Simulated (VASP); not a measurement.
Here is a VASP 6.6.1 calculation.

File INCAR:

```
ALGO     = Normal         # electronic algorithm
EDIFF    = 1E-6           # SCF threshold, eV
ENCUT    = 500            # plane-wave cutoff, eV
GGA      = PE             # functional
GGA_COMPAT= F            
ISIF     = 2              # what is computed and relaxed
ISMEAR   = 0              # smearing method
LASPH    = T              # aspherical terms in the spheres
LCHARG   = T              # write CHGCAR
LELF     = T              # ELF
LREAL    = F              # projectors in reciprocal space
LVHAR    = T            
LWAVE    = F              # write WAVECAR
NBANDS   = 36             # bands
NELM     = 120            # most SCF steps
PREC     = Accurate       # precision mode
SIGMA    = 0.2            # smearing width, eV
```

The input KPOINTS:

```
k-points
0
Gamma
  4 4 4
```

Contents of POSCAR:

```
SiGe3Pt
1.0
    0.0000000000      2.9441862976      5.5885163989
    2.9437715484      0.0000000000      5.5885163989
    2.9437715484      2.9441862976      0.0000000000
Si Ge Pt
1 3 1
Direct
    0.9614202415      0.9614202415      0.0385797585
    0.2625966186      0.2625966186      0.2374033814
    0.7625966186      0.7625966186      0.7374033814
    0.6159170054      0.6159170054      0.3840829946
    0.3974569159      0.3974569159      0.6025430841
```

Potentials or basis: VASP PAW PBE potentials, release 64 (Si, Ge_d, Pt).

Command:

```sh
$ cat potpaw_PBE.64/Si/POTCAR potpaw_PBE.64/Ge_d/POTCAR potpaw_PBE.64/Pt/POTCAR > POTCAR
$ mpirun -np 1 vasp_std > vasp.out
```

Predict the largest force.

0.054 eV/Å.

What does it give for the pressure?

0.2 GPa.

Stress tensor (GPa, compression positive):
```
0.19 0.00 0.00
0.00 0.18 0.00
0.00 0.00 0.36
```

Caveat: the k points lie up to 0.40 Å⁻¹ apart, too coarse for converged energies and pressures of a metal.

Cost: the PBE single point behind this (5 atoms in its input) took 81 s of wall time on one MPI rank of Intel Xeon 8481C. The host was shared, so the time is rough.
